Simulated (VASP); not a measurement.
# Al3H5 (Im-3m) in VASP: further runs

The runs below take Al3H5 through relaxation of cell and atoms, single point, with PBE.

All numbers are computed with VASP 6.6.1; they aren't measurements. Logs are shortened: lines on timing, memory, paths and dates and some standing lists are left out, and cuts for length are marked.

## (1) The cell of the first run

It takes space group Im-3m (No. 229, cubic). The conventional cell has a = 5.152 Å, b = 5.152 Å, c = 5.152 Å, α = 90.00°, β = 90.00°, γ = 90.00°. Al (site symmetry 4/mmm) has 10 H at 2.23 to 2.58 Å and 4 Al at 2.58 Å within 3.0 Å. H (site symmetry m-3m) has 8 H at 2.23 Å and 6 Al at 2.58 Å within 3.0 Å. Within 3.0 Å of H (site symmetry -3m) lie 6 Al at 2.23 Å and 8 H at 2.23 to 2.58 Å.

The cell was generated, and may not be a known phase.

## (2) Relaxation of cell and atoms, PBE

INCAR reads:

```
SYSTEM = Al3H5
PREC = Accurate ; ENCUT = 500
EDIFF = 1E-7 ; ISMEAR = 0
SIGMA = 0.1 ; LREAL = .FALSE.
LASPH = .TRUE. ; NELM = 120
ALGO = Normal ; ISIF = 3
LWAVE = .FALSE. ; LCHARG = .FALSE.
GGA = PE ; IBRION = 2
NSW = 100 ; EDIFFG = -0.01
GGA_COMPAT = .FALSE. ; NELMIN = 4
```

KPOINTS reads:

```
regular mesh
0
G
  10 10 10
  0 0 0
```

POSCAR reads:

```
Al3H5
1.0
   -2.5759341222      2.5759341222      2.5759341222
    2.5759341222     -2.5759341222      2.5759341222
    2.5759341222      2.5759341222     -2.5759341222
Al H
3 5
Direct
    0.0000000000      0.5000000000      0.5000000000
    0.5000000000      0.5000000000      0.0000000000
    0.5000000000      0.0000000000      0.5000000000
    0.0000000000      0.0000000000      0.0000000000
    0.0000000000      0.0000000000      0.5000000000
    0.0000000000      0.5000000000      0.0000000000
    0.5000000000      0.0000000000      0.0000000000
    0.5000000000      0.5000000000      0.5000000000
```

Potentials or basis: VASP PAW PBE potentials, release 64 (Al, H).

The run is started by

```
$ cat potpaw_PBE.64/Al/POTCAR potpaw_PBE.64/H/POTCAR > POTCAR
$ mpirun -np 1 vasp_std > vasp.out
```

OUTCAR:

```text
SYSTEM = Al3H5
   PREC = Accurate
   ENCUT = 500
   EDIFF = 1E-7
   ISMEAR = 0
   LREAL = .FALSE.
   LASPH = .TRUE.
   NELM = 120
   ISIF = 3
   GGA = PE
   IBRION = 2
   NSW = 100
   EDIFFG = -0.01
   NELMIN = 4

 ion  position               nearest neighbor table
   1  0.000  0.500  0.500-   2 2.58   3 2.58   2 2.58   3 2.58
   2  0.500  0.500  0.000-   1 2.58   3 2.58   3 2.58   1 2.58
   3  0.500  0.000  0.500-   1 2.58   2 2.58   2 2.58   1 2.58
   4  0.000  0.000  0.000-
   5  0.000  0.000  0.500-
   6  0.000  0.500  0.000-
   7  0.500  0.000  0.000-
   8  0.500  0.500  0.500-

  LATTYP: Found a body centered cubic cell.
 ALAT       =     5.1518682444

  Lattice vectors:

 A1 = (  -2.5759341222,   2.5759341222,   2.5759341222)
 A2 = (   2.5759341222,  -2.5759341222,   2.5759341222)
 A3 = (   2.5759341222,   2.5759341222,  -2.5759341222)

Analysis of symmetry for initial positions (statically):
=====================================================================
 Subroutine PRICEL returns:
 Original cell was already a primitive cell.

 Routine SETGRP: Setting up the symmetry group for a
 body centered cubic supercell.

 Subroutine GETGRP returns: Found 48 space group operations
 (whereof 48 operations were pure point group operations)
 out of a pool of 48 trial point group operations.

The static configuration has the point symmetry O_h .

Analysis of symmetry for dynamics (positions and initial velocities):
=====================================================================
 Subroutine PRICEL returns:
 Original cell was already a primitive cell.

 Routine SETGRP: Setting up the symmetry group for a
 body centered cubic supercell.

 Subroutine GETGRP returns: Found 48 space group operations
 (whereof 48 operations were pure point group operations)
 out of a pool of 48 trial point group operations.

The dynamic configuration has the point symmetry O_h .

 Subroutine INISYM returns: Found 48 space group operations
 (whereof 48 operations are pure point group operations),
 and found     1 'primitive' translations

----------------------------------------------------------------------------------------

                                     Primitive cell

  volume of cell :      68.3698

[... 117 lines left out ...]
   IALGO  =     38    algorithm
   IMIX   =      4    mixing-type and parameters
     AMIX     =   0.40;   BMIX     =  1.00
     AMIX_MAG =   1.60;   BMIX_MAG =  1.00
  volume/ion in A,a.u.               =       8.55        57.67
  Fermi-wavevector in a.u.,A,eV,Ry     =   0.964931  1.823454 12.668264  0.931091
  Thomas-Fermi vector in A             =   2.094604
   LORBIT       =      0    0 simple, 1 ext, 2 COOP (PROOUT), +10 PAW based schemes
   GGA     = PE    functional components
   LHFCALC =     F    Hartree Fock is set to
   AEXX    =    0.0000 exact exchange contribution
   IVDW    =     0    specifies the selected vdW correction
   LEPSILON=     F    determine dielectric tensor
   LRPA    =     F    only Hartree local field effects (RPA)
 conjugate gradient relaxation of ions
 non-spin polarized calculation
 Gauss-broadening in eV      SIGMA  =   0.10
  energy-cutoff  :      500.00
  volume of cell :       68.37
 maximum number of plane-waves:      1757
 NGX is ok and might be reduce to    36

 number of electron      14.0000003 magnetization

 Free energy of the ion-electron system (eV)
  ---------------------------------------------------
  ext. energy  EPLUGINS =         0.00000000
  ---------------------------------------------------
  free energy    TOTEN  =       -23.38552021 eV

  energy without entropy =      -23.37769956  energy(sigma->0) =      -23.38160988

 E-fermi :   6.0726     XC(G=0): -10.0827

 val. band max:        6.0637415168   @ k =   0.2000   0.0000   0.0000
 cond. band min:       6.0953634094   @ k =   0.5000   0.5000   0.2000
 fundamental gap:      0.0316218926
 Fermi energy:         6.0725926027

 k-point     1 :       0.0000    0.0000    0.0000
  band No.  band energies     occupation
      1      -5.9752      2.00000
      2       2.3309      2.00000
      3       2.3309      2.00000
      4       2.3309      2.00000
      5       4.4241      2.00000
      6       4.4241      2.00000
      7       4.4241      2.00000
      8       4.9213      2.00000
      9       6.4091      0.00000
     10       6.4091      0.00000
     11       7.3216      0.00000
     12       7.3216      0.00000
[... 331 lines left out ...]
 k-point    24 :      -0.3000    0.3000    0.1000
  band No.  band energies     occupation
      1      -4.9047      2.00000
      2      -0.8089      2.00000
      3       0.4574      2.00000
      4       2.3365      2.00000
      5       2.5210      2.00000
      6       3.7328      2.00000
      7       4.8433      2.00000
      8       7.0980      0.00000
      9       7.2825      0.00000
     10       8.4803      0.00000
     11       9.6058      0.00000
     12      10.1055      0.00000

 [... further k-points ...]

------------------------ aborting loop because EDIFF is reached ----------------------------------------

  FORCE on cell =-STRESS in cart. coord.  units (eV):
  Direction    XX          YY          ZZ          XY          YZ          ZX
  --------------------------------------------------------------------------------------
  -------------------------------------------------------------------------------------
  Total       -0.0206387     -0.0206387     -0.0206387      0.0000000      0.0000000      0.0000000
  in kB       -0.4836471     -0.4836471     -0.4836471      0.0000000      0.0000000      0.0000000
  external PRESSURE =      -0.4836471 kB  Pullay stress =       0.0000000 kB

 VOLUME and BASIS-vectors are now :
 -----------------------------------------------------------------------------
  energy-cutoff  :      500.00
  volume of cell :       68.37
      direct lattice vectors                 reciprocal lattice vectors
    -2.575934122  2.575934122  2.575934122     0.000000000  0.194104343  0.194104343
     2.575934122 -2.575934122  2.575934122     0.194104343  0.000000000  0.194104343
     2.575934122  2.575934122 -2.575934122     0.194104343  0.194104343  0.000000000

 POSITION                                       TOTAL-FORCE (eV/Angst)
 -----------------------------------------------------------------------------------
      2.57593      0.00000      0.00000        -0.000000      0.000000     -0.000000
      0.00000      0.00000      2.57593         0.000000      0.000000      0.000000
      0.00000      2.57593      0.00000        -0.000000     -0.000000      0.000000
      0.00000      0.00000      0.00000        -0.000000      0.000000     -0.000000
      1.28797      1.28797     -1.28797        -0.000000      0.000000      0.000000
      1.28797     -1.28797      1.28797        -0.000000      0.000000      0.000000
     -1.28797      1.28797      1.28797         0.000000      0.000000      0.000000
      1.28797      1.28797      1.28797         0.000000     -0.000000     -0.000000
 -----------------------------------------------------------------------------------
    total drift:                               -0.000000      0.000000      0.000000

  FREE ENERGIE OF THE ION-ELECTRON SYSTEM (eV)
  ---------------------------------------------------
  free  energy   TOTEN  =       -23.3855202055 eV

  energy  without entropy=      -23.3776995551  energy(sigma->0) =      -23.38160988

 reached required accuracy - stopping structural energy minimisation
```

CONTCAR:

```text
Al3H5
   1.00000000000000
    -2.5759341222000001    2.5759341222000001    2.5759341222000001
     2.5759341222000001   -2.5759341222000001    2.5759341222000001
     2.5759341222000001    2.5759341222000001   -2.5759341222000001
  Al              H
     3     5
Direct
     0.0000000000000000    0.5000000000000000    0.5000000000000000
     0.5000000000000000    0.5000000000000000    0.0000000000000000
     0.5000000000000000    0.0000000000000000    0.5000000000000000
     0.0000000000000000    0.0000000000000000    0.0000000000000000
     0.0000000000000000    0.0000000000000000    0.5000000000000000
     0.0000000000000000    0.5000000000000000    0.0000000000000000
     0.5000000000000000    0.0000000000000000    0.0000000000000000
     0.5000000000000000    0.5000000000000000    0.5000000000000000

  0.00000000E+00  0.00000000E+00  0.00000000E+00
  0.00000000E+00  0.00000000E+00  0.00000000E+00
  0.00000000E+00  0.00000000E+00  0.00000000E+00
  0.00000000E+00  0.00000000E+00  0.00000000E+00
  0.00000000E+00  0.00000000E+00  0.00000000E+00
  0.00000000E+00  0.00000000E+00  0.00000000E+00
  0.00000000E+00  0.00000000E+00  0.00000000E+00
  0.00000000E+00  0.00000000E+00  0.00000000E+00
```

It took 51 s on 1 thread of Intel Xeon (Emerald Rapids), shared host; peak memory 0.21 GiB.

Results:

```
Free energy             : -23.3855 eV
Pressure after relaxing : 0.0 GPa
Band gap on the k mesh  : zero (bands 7 and 8 overlap by 2.46 eV)
```

Final structure:
```yaml
crystal:
  lattice:
    - [-2.57593, 2.57593, 2.57593]
    - [2.57593, -2.57593, 2.57593]
    - [2.57593, 2.57593, -2.57593]
  atoms:
    - { symbol: Al, position: [0.00000, 0.50000, 0.50000] }
    - { symbol: Al, position: [0.50000, 0.50000, 0.00000] }
    - { symbol: Al, position: [0.50000, 0.00000, 0.50000] }
    - { symbol: H, position: [0.00000, 0.00000, 0.00000] }
    - { symbol: H, position: [0.00000, 0.00000, 0.50000] }
    - { symbol: H, position: [0.00000, 0.50000, 0.00000] }
    - { symbol: H, position: [0.50000, 0.00000, 0.00000] }
    - { symbol: H, position: [0.50000, 0.50000, 0.50000] }
```

Caveat: the relaxation stopped at its first step, so nothing moved.

## (3) Single point, PBE

This run uses another cell than the first one, of 10.35 Å³/atom.

INCAR reads:

```
SYSTEM = Al3H5
PREC = Accurate
ENCUT = 500
EDIFF = 1E-6
ISMEAR = 0
SIGMA = 0.1
LREAL = .False.
LASPH = .True.
NELM = 120
ALGO = Normal
ISIF = 2
LWAVE = .False.
LCHARG = .True.
GGA = PE
LELF = .True.
LVHAR = .True.
NBANDS = 17
GGA_COMPAT = .False.
```

KPOINTS reads:

```
regular mesh
0
Gamma
  4 4 4
  0 0 0
```

Edit POSCAR of step 2 so:

```diff
@@ -2,5 +2,5 @@
 1.0
-   -2.5759341222      2.5759341222      2.5759341222
-    2.5759341222     -2.5759341222      2.5759341222
-    2.5759341222      2.5759341222     -2.5759341222
+   -2.7453141500      2.7453141500      2.7453141500
+    2.7453141500     -2.7453141500      2.7453141500
+    2.7453141500      2.7453141500     -2.7453141500
 Al H
```

Potentials or basis: VASP PAW PBE potentials, release 64 (Al, H).

The run is started by

```
$ cat potpaw_PBE.64/Al/POTCAR potpaw_PBE.64/H/POTCAR > POTCAR
$ mpirun -np 1 vasp_std > vasp.out
```

Run time: 15 s. Hardware: 1 thread of Intel Xeon 8481C, shared host; peak memory 0.19 GiB.

The run converged. Its results:

```yaml
Free_energy: -22.7351 eV
Pressure: -10.0 GPa
Band_gap_on_the_k_mesh: zero (bands 7 and 8 overlap by 1.88 eV)
```

Levels at points of the mesh, in eV from the Fermi level:
```tsv
k point	band 5	band 6	band 7	band 8	band 9	band 10
(0.00, 0.00, 0.00)	-1.69	-1.69	-1.69	-1.12	-0.72	-0.72
(0.50, 0.00, 0.00)	-3.12	-2.89	0.04	0.04	1.08	2.78
(0.50, 0.50, 0.50)	-5.95	-4.03	-0.92	3.35	3.35	3.35
```

Caveat: the k points lie up to 0.40 Å⁻¹ apart, too coarse for converged energies and pressures of a metal.

The gap in the log of VASP goes by the Fermi energy; the results here count the filled bands.